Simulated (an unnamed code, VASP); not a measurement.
One calculation of CsCl, two programs

Contents of INCAR:

```
  PREC = Accurate
  ENCUT = 500
  EDIFF = 1E-6
  ISMEAR = -1
  SIGMA = 0.02
  LREAL = F
  LASPH = T
  NELM = 120
  ALGO = Normal
  ISIF = 2
  LWAVE = F
  LCHARG = F
  GGA = PE
  NBANDS = 15
  GGA_COMPAT = F
```

The input KPOINTS:

```
Automatic mesh
0
Gamma
  6 6 6
```

Contents of POSCAR:

```
CsCl
1.0
    0.0000000000      3.4805028071      3.4805028071
    3.4805028071      0.0000000000      3.4805028071
    3.4805028071      3.4805028071      0.0000000000
Cs Cl
1 1
Direct
    0.0000000000      0.0000000000      0.0000000000
    0.5000000000      0.5000000000      0.5000000000
```

Input for the unnamed code:

```yaml
crystal:
  lattice:
    - [0.0, 3.4805028071, 3.4805028071]
    - [3.4805028071, 0.0, 3.4805028071]
    - [3.4805028071, 3.4805028071, 0.0]
  atoms:
    - { symbol: Cs, position: [0.0, 0.0, 0.0] }
    - { symbol: Cl, position: [0.5, 0.5, 0.5] }
kpoints:
  mp_grid: { grid: [6, 6, 6] }
scf:
  occupations: { method: fermi_dirac, width: 0.02 }
hamiltonian:
  xc: pbe
  pseudopotentials: { kind: all_electron, lapw: { basis_error: 0.0005 } }
output:
  forces: true
  stress: true
  eigenvalues: true
```

Change from the starting cell: volume scaled by 0.975.

Alike in both runs: task single point; functional PBE; k mesh 6 × 6 × 6; occupations fermi-dirac, width 0.02 eV; no spin polarisation.

|  | VASP | unnamed code |
| --- | --- | --- |
| version | VASP 6.6.1 | unnamed code |
| potentials or method | VASP PAW PBE potentials, release 64 (Cs_sv, Cl), cutoff 500 eV | all-electron LAPW, scalar-relativistic |

The unnamed code gave:

```
gap on the k mesh at the Fermi level (eV) : 4.98
pressure (GPa)                            : 0.7
```

Question: What did VASP give for the same quantities?

Answer: gap on the k mesh at the Fermi level (eV): 4.97; pressure (GPa): 0.7.

The unnamed code ran all-electron here, and VASP with PAW potentials.

Spin-orbit coupling is off throughout.
